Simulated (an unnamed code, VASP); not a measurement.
One calculation of Ni, two programs

```
Ni
1.0
     0.00000    1.75931   -1.75931
     0.00000    1.75931    1.75931
     3.51862    0.00000    0.00000
Ni
2
Direct
  0.00000 0.00000 0.00000
  0.50000 0.50000 0.50000
```

Alike in both runs: task single point; functional PBE; k mesh 14 × 14 × 10; occupations gaussian, width 0.05 eV; collinear spin.

|  | VASP | unnamed code |
| --- | --- | --- |
| version | VASP 6.6.1 | unnamed code |
| potentials or method | VASP PAW PBE potentials, release 64 (Ni) | scalar-relativistic, plane waves, PAW |
| plane-wave cutoff (eV) | 520 | 420 |
| valence electrons in the cell | 20 | 36 |

```tsv
	VASP	unnamed code	unnamed code less VASP
gap on the k mesh at the Fermi level (eV)	none	none	-
pressure (GPa)	-1.0	-1.0	+0.02
traceless stress, the component that is largest in VASP (GPa)	-0.40	-0.42	-0.017
net moment per atom (μB)	0.00	0.00	0.000
size of the moment on the site where the two differ most (μB)	0.20	0.20	+0.005
```

Site moments also hang on the region over which each program counts them. A gap of «none» marks a metal or a gap that the smearing closes. The functional is the same, so the differences come from potentials, cutoffs and numerics. VASP's potentials hold 20 valence electrons a cell and the unnamed code's 36, so a difference there can come from the potentials and not from the codes.

Time and hardware:

|  | VASP | unnamed code |
| --- | --- | --- |
| wall time | not given | 12 s |
| run on | 1 core | 2 threads |
| processor | Intel Xeon 6975P-C (Granite Rapids) | Arm Neoverse N1 |
| launch command | `mpirun -np 1 vasp_std > vasp.out` | `dft run input.yaml --threads 2 --pin off --max-ram 5120MiB --backend cpu --events-out ev --progress --plain --runs-dir out` |

Each time is that of a single run on a host shared with other jobs, which can slow it. A time includes anything else that the run computed. The unnamed code was a development build. These times show the scale of the cost.
